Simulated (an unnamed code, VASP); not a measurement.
# GaH2 in VASP and in the unnamed code

```
CELL_PARAMETERS angstrom
0.00000 2.40853 2.40853
2.40853 0.00000 2.40853
2.40853 2.40853 0.00000
ATOMIC_POSITIONS crystal
Ga 0.00000 0.00000 0.00000
H 0.25000 0.25000 0.25000
H 0.75000 0.75000 0.75000
```

Alike in both runs: functional PBE; k mesh 8 × 8 × 8; occupations gaussian, width 0.1 eV; no spin polarisation.

The unnamed code relaxed the structure, and its values are those at the end. VASP's run is a single point on that final structure, the one shown.

|  | VASP | unnamed code |
| --- | --- | --- |
| version | VASP 6.6.1 | unnamed code |
| potentials or method | VASP PAW PBE potentials, release 64 (Ga_d, H), cutoff 520 eV | scalar-relativistic, plane waves, PAW |
| valence electrons in the cell | 15 | 15 |

```csv
,VASP,unnamed code,unnamed code less VASP
gap on the k mesh at the Fermi level (eV),none,none,-
pressure (GPa),-0.1,-0.1,+0.03
```

A gap of «none» marks a metal or a gap that the smearing closes. With one functional, cell and mesh, what is left measures potentials, basis and numerics.
